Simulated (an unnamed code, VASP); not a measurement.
## Si2GeF4 in VASP and in the unnamed code

File INCAR:

```
SYSTEM = Si2GeF4
ALGO = Normal
EDIFF = 1E-6
EDIFFG = -0.04
ENCUT = 600
GGA = PE
IBRION = 2
ISIF = 3
ISMEAR = 0
LASPH = .TRUE.
LCHARG = .FALSE.
LREAL = .FALSE.
LWAVE = .FALSE.
NELM = 80
NSW = 90
PREC = Accurate
SIGMA = 0.1
```

File KPOINTS:

```
k-points
0
G
  6 6 6
  0 0 0
```

Contents of POSCAR:

```
Si2GeF4
1.0
   -2.2140517700      2.2140517700      4.7645121700
    2.2140517700     -2.2140517700      4.7645121700
    2.2140517700      2.2140517700     -4.7645121700
Si Ge F
2 1 4
Direct
    0.2500000000      0.7500000000      0.5000000000
    0.7500000000      0.2500000000      0.5000000000
    0.0000000000      0.0000000000      0.0000000000
    0.7632300300      0.7632300300      0.0000000000
    0.2367699700      0.2367699700      0.0000000000
    0.0000000000      0.5000000000      0.5000000000
    0.5000000000      0.0000000000      0.5000000000
```

Input for the unnamed code:

```yaml
crystal:
  lattice:
    - [-2.21405177, 2.21405177, 4.76451217]
    - [2.21405177, -2.21405177, 4.76451217]
    - [2.21405177, 2.21405177, -4.76451217]
  atoms:
    - { symbol: Si, position: [0.25, 0.75, 0.5] }
    - { symbol: Si, position: [0.75, 0.25, 0.5] }
    - { symbol: Ge, position: [0.0, 0.0, 0.0] }
    - { symbol: F, position: [0.76323003, 0.76323003, 0.0] }
    - { symbol: F, position: [0.23676997, 0.23676997, 0.0] }
    - { symbol: F, position: [0.0, 0.5, 0.5] }
    - { symbol: F, position: [0.5, 0.0, 0.5] }
basis:
  ecutwfc: 420
kpoints:
  mp_grid: { grid: [6, 6, 6] }
hamiltonian:
  xc: pbe
scf:
  occupations: { method: gaussian, width: 0.1 }
  lower_state_search: "off"
output:
  forces: true
  stress: true
  eigenvalues: true
relax:
  adjacent_minimum: "off"
  f_tol: 0.04
  max_steps: 70
  cell: { stress_tol: 0.4 }
```

Change from the starting cell: species swapped into the Li2MnF4 type (I4/mmm, No. 139).

Alike in both runs: task relaxation of cell and atoms; functional PBE; k mesh 6 × 6 × 6; occupations gaussian, width 0.1 eV; no spin polarisation.

|  | VASP | unnamed code |
| --- | --- | --- |
| version | VASP 6.6.1 | unnamed code |
| potentials or method | VASP PAW PBE potentials, release 64 (Si, Ge_d, F) | scalar-relativistic, plane waves, PAW |
| plane-wave cutoff (eV) | 600 | 420 |
| valence electrons in the cell | 50 | 50 |

|  | VASP | unnamed code | unnamed code less VASP |
| --- | --- | --- | --- |
| gap on the k mesh at the Fermi level, each at its own relaxed structure (eV) | none | none | - |
| relaxed volume (Å³/atom) | 14.33 | 14.29 | -0.045 |
| relaxed length of the cell vector where the two differ most in proportion (Å) | 5.834 | 5.837 | +0.0026 |

A gap of «none» marks a metal or a gap that the smearing closes.

Time and hardware:

|  | VASP | unnamed code |
| --- | --- | --- |
| wall time | not given | 47 s |
| run on | 1 core | 1 thread |
| processor | Intel Xeon Platinum 8488C (Sapphire Rapids) | Intel Xeon Platinum 8488C (Sapphire Rapids) |
| launch command | `mpirun -np 1 vasp_std > vasp.out` | `dft run input.yaml --threads 1 --pin off --max-ram 2560MiB --backend cpu --events-out ev --progress --plain --runs-dir out` |

Each run was timed once on a host shared with other jobs, which can slow it. The unnamed code's time covers its whole relaxation, of 11 steps. The unnamed code was a development build.
